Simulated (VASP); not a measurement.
# HoSi2O (P6/mmm) in VASP: single point with PBE

Aim: the single point of HoSi2O with PBE.

Everything below comes from runs of VASP 6.6.1. Logs are shortened: lines on timing, memory, paths and dates and some standing lists are left out, and cuts for length are marked.

## (1) The cell of the first run

Symmetry: P6/mmm, No. 191, hexagonal system. Conventional cell: a = 3.568 Å, b = 3.568 Å, c = 7.097 Å, α = 90.00°, β = 90.00°, γ = 120.00°. Ho (site symmetry 6/mmm) has 2 O at 3.55 Å and 6 Ho at 3.57 Å and 12 Si at 4.10 Å within 4.7 Å. Si (site symmetry -6m2) has 3 Si at 2.06 Å and 3 O at 2.06 Å within 2.7 Å. O (site symmetry 6/mmm) has 6 Si at 2.06 Å within 2.7 Å.

The cell was generated, and may not be a known phase.

## (2) Single point, PBE

File INCAR:

```
ALGO = All ; EDIFF = 1E-6
ENCUT = 800 ; GGA = PE
GGA_COMPAT = False ; ISEARCH = 1
ISIF = 2 ; ISMEAR = 0
KPAR = 4 ; LASPH = True
LCHARG = True ; LMAXMIX = 6
LREAL = False ; LVHAR = True
LWAVE = False ; NBANDS = 26
NELM = 300 ; PREC = Accurate
SIGMA = 0.1
```

File KPOINTS:

```
k-points
0
Gamma
  6 6 4
```

File POSCAR:

```
HoSi2O
1.0
    3.5683154200      0.0000000000      0.0000000000
   -1.7841577100      3.0902518000      0.0000000000
    0.0000000000      0.0000000000      7.0968750600
Ho Si O
1 2 1
Direct
    0.0000000000      0.0000000000      0.0000000000
    0.3333333300      0.6666666700      0.5000000000
    0.6666666700      0.3333333300      0.5000000000
    0.0000000000      0.0000000000      0.5000000000
```

Potentials or basis: VASP PAW PBE potentials, release 64 (Ho, Si, O).

Started as:

```console
$ cat potpaw_PBE.64/Ho/POTCAR potpaw_PBE.64/Si/POTCAR potpaw_PBE.64/O/POTCAR > POTCAR
$ mpirun -np 4 vasp_std > vasp.out
```

OUTCAR:

```text
EDIFF = 1E-6
   ENCUT = 800
   GGA = PE
   ISIF = 2
   ISMEAR = 0
   LASPH = True
   LREAL = False
   NELM = 300
   PREC = Accurate

 ion  position               nearest neighbor table
   1  0.000  0.000  0.000-
   2  0.333  0.667  0.500-   3 2.06   4 2.06   3 2.06   4 2.06   4 2.06   3 2.06
   3  0.667  0.333  0.500-   2 2.06   4 2.06   2 2.06   4 2.06   4 2.06   2 2.06
   4  0.000  0.000  0.500-   2 2.06   3 2.06   2 2.06   3 2.06   3 2.06   2 2.06

  LATTYP: Found a hexagonal cell.
 ALAT       =     3.5683154200
 C/A-ratio  =     1.9888586699

  Lattice vectors:

 A1 = (   3.5683154200,   0.0000000000,   0.0000000000)
 A2 = (  -1.7841577100,   3.0902518000,   0.0000000000)
 A3 = (   0.0000000000,   0.0000000000,   7.0968750600)

Analysis of symmetry for initial positions (statically):
=====================================================================
 Subroutine PRICEL returns:
 Original cell was already a primitive cell.

 Routine SETGRP: Setting up the symmetry group for a
 hexagonal supercell.

 Subroutine GETGRP returns: Found 24 space group operations
 (whereof 24 operations were pure point group operations)
 out of a pool of 24 trial point group operations.

The static configuration has the point symmetry D_6h.

Analysis of symmetry for dynamics (positions and initial velocities):
=====================================================================
 Subroutine PRICEL returns:
 Original cell was already a primitive cell.

 Routine SETGRP: Setting up the symmetry group for a
 hexagonal supercell.

 Subroutine GETGRP returns: Found 24 space group operations
 (whereof 24 operations were pure point group operations)
 out of a pool of 24 trial point group operations.

The dynamic configuration has the point symmetry D_6h.

 Subroutine INISYM returns: Found 24 space group operations
 (whereof 24 operations are pure point group operations),
 and found     1 'primitive' translations

----------------------------------------------------------------------------------------

                                     Primitive cell

[... 83 lines left out ...]
   ICHARG =      2    charge: 1-file 2-atom 10-const
   ISPIN  =      1    spin polarized calculation?
   LNONCOLLINEAR =      F non collinear calculations
   LSORBIT =      F    spin-orbit coupling
   LASPH  =      T    aspherical Exc in radial PAW
   ENCUT  =  800.0 eV  58.80 Ry    7.67 a.u.   8.23  8.23 16.37*2*pi/ulx,y,z
   NELM   =    300;   NELMIN=  2; NELMDL= -5     # of ELM steps
   EDIFF  = 0.1E-05   stopping-criterion for ELM
   LREAL  =      F    real-space projection
   EDIFFG = 0.1E-04   stopping-criterion for IOM
   NSW    =      0    number of steps for IOM
   IBRION =     -1    ionic relax: 0-MD 1-quasi-New 2-CG
   NFREE  =      0    steps in history (QN), initial steepest desc. (CG)
   ISIF   =      2    stress and relaxation
   ISYM   =      2    0-nonsym 1-usesym 2-fastsym
   POTIM  = 0.5000    time-step for ionic-motion
   TEBEG  =    0.0;   TEEND  =   0.0 temperature during run
   PSTRESS=    0.0 pullay stress
   NELECT =      35.0000    total number of electrons
   NUPDOWN=      -1.0000    fix difference up-down
   EMIN   =  10.00;   EMAX   =-10.00  energy-range for DOS
   EFERMI =   0.00;   METHOD = LEGACY
   ISMEAR =     0;   SIGMA  =   0.10  broadening in eV -4-tet -1-fermi 0-gaus
   EFERMI_NEDOS =   21; number of points for ismear=-14 and -15
   IALGO  =     58    algorithm
   IMIX   =      4    mixing-type and parameters
     AMIX     =   0.40;   BMIX     =  1.00
     AMIX_MAG =   1.60;   BMIX_MAG =  1.00
  volume/ion in A,a.u.               =      19.56       132.03
  Fermi-wavevector in a.u.,A,eV,Ry     =   1.251957  2.365856 21.325723  1.567396
  Thomas-Fermi vector in A             =   2.385880
   LORBIT       =      0    0 simple, 1 ext, 2 COOP (PROOUT), +10 PAW based schemes
   GGA     = PE    functional components
   LHFCALC =     F    Hartree Fock is set to
   AEXX    =    0.0000 exact exchange contribution
   IVDW    =     0    specifies the selected vdW correction
   LEPSILON=     F    determine dielectric tensor
   LRPA    =     F    only Hartree local field effects (RPA)
 non-spin polarized calculation
 Gauss-broadening in eV      SIGMA  =   0.10
  energy-cutoff  :      800.00
  volume of cell :       78.26
 maximum number of plane-waves:      4050
 NGX is ok and might be reduce to    36
   NGX = 17   NGY = 17   NGZ = 33

 number of electron      34.9999999 magnetization

 Free energy of the ion-electron system (eV)
  ---------------------------------------------------
  ext. energy  EPLUGINS =         0.00000000
  ---------------------------------------------------
  free energy    TOTEN  =       -16.14211769 eV

  energy without entropy =      -15.91504081  energy(sigma->0) =      -16.02857925

 E-fermi :   4.5901     XC(G=0):  -9.7165

 val. band max:        4.5925968846   @ k =   0.1667   0.0000   0.2500
 cond. band min:       4.6018353399   @ k =   0.3333   0.3333   0.2500
 fundamental gap:      0.0092384554
 Fermi energy:         4.5900526103

 k-point     1 :       0.0000    0.0000    0.0000
  band No.  band energies     occupation
      1     -42.2144      2.00000
      2     -17.6198      2.00000
      3     -17.3084      2.00000
      4     -17.3084      2.00000
      5     -16.7780      2.00000
      6      -4.0190      2.00000
[... 598 lines left out ...]
     25       8.0470      0.00000
     26      11.2228      0.00000

------------------------ aborting loop because EDIFF is reached ----------------------------------------

  FORCE on cell =-STRESS in cart. coord.  units (eV):
  Direction    XX          YY          ZZ          XY          YZ          ZX
  --------------------------------------------------------------------------------------
  -------------------------------------------------------------------------------------
  Total       21.9521914     21.9521914     -6.1798164      0.0000000     -0.0000000      0.0000000
  in kB      449.4322151    449.4322144   -126.5207887      0.0000000     -0.0000000      0.0000000
  external PRESSURE =     257.4478803 kB  Pullay stress =       0.0000000 kB

 VOLUME and BASIS-vectors are now :
 -----------------------------------------------------------------------------
  energy-cutoff  :      800.00
  volume of cell :       78.26
      direct lattice vectors                 reciprocal lattice vectors
     3.568315420  0.000000000  0.000000000     0.280244284  0.161799113  0.000000000
    -1.784157710  3.090251800  0.000000000     0.000000000  0.323598226  0.000000000
     0.000000000  0.000000000  7.096875060     0.000000000  0.000000000  0.140907088

 POSITION                                       TOTAL-FORCE (eV/Angst)
 -----------------------------------------------------------------------------------
      0.00000      0.00000      0.00000        -0.000000      0.000000     -0.000000
     -0.00000      2.06017      3.54844         0.000000     -0.000000     -0.000000
      1.78416      1.03008      3.54844        -0.000000      0.000000      0.000000
      0.00000      0.00000      3.54844         0.000000      0.000000     -0.000000
 -----------------------------------------------------------------------------------
    total drift:                               -0.000000      0.000000      0.000000

  FREE ENERGIE OF THE ION-ELECTRON SYSTEM (eV)
  ---------------------------------------------------
  free  energy   TOTEN  =       -16.1421176877 eV

  energy  without entropy=      -15.9150403047  energy(sigma->0) =      -16.02857900
```

OSZICAR:

```text
N       E                     dE             d eps       ncg     rms           ort
DAV:   1     0.288248918897E+03    0.28825E+03   -0.19012E+04   546   0.943E+03
DAV:   2     0.339224573920E+02   -0.25433E+03   -0.23335E+03   546   0.749E+02
DAV:   3    -0.149707300580E+02   -0.48893E+02   -0.46799E+02   546   0.186E+02
[... 15 lines left out ...]
CGA:  99    -0.161421129678E+02   -0.16942E-05   -0.17603E-05   546   0.389E-04   0.222E-05
CGA: 100    -0.161421142842E+02   -0.13163E-05   -0.12707E-05   546   0.115E-04  -0.160E-05
 trl 101    -0.161421149426E+02   -0.65841E-06   -0.66617E-06   546   0.110E-04  -0.243E-05
CGA: 102    -0.161421149485E+02   -0.66435E-06   -0.66617E-06   546   0.308E-04  -0.170E-05
CGA: 103    -0.161421169210E+02   -0.19725E-05   -0.19840E-05   546   0.427E-04  -0.562E-06
CGA: 104    -0.161421176877E+02   -0.76663E-06   -0.83958E-06   546   0.135E-04   0.187E-05
   1 F= -.16142118E+02 E0= -.16028579E+02  d E =-.227077E+00
```

Wall time 4.4 min (4 MPI ranks of Intel Xeon Platinum 8375C at 2.90GHz (Ice Lake), shared host); peak memory 0.4 GiB.

What came out:

```yaml
Free_energy: -16.1421 eV
Pressure: 25.7 GPa
Band_gap_on_the_k_mesh: zero (an odd number of electrons rules out a gap without spin polarisation)
```

Caveat: the stress differs along the axes, from -13 to 45 GPa; spin-orbit coupling is left out, which moves the levels of the heavy elements; an odd number of electrons without spin polarisation forces a metal; a magnetic or distorted state may lie lower; the run has no spin polarisation; semilocal functionals describe open f shells poorly, which spoils levels, moments and volumes. Spin polarisation is off, so any magnetic state and its effect on volume and gap are missing.
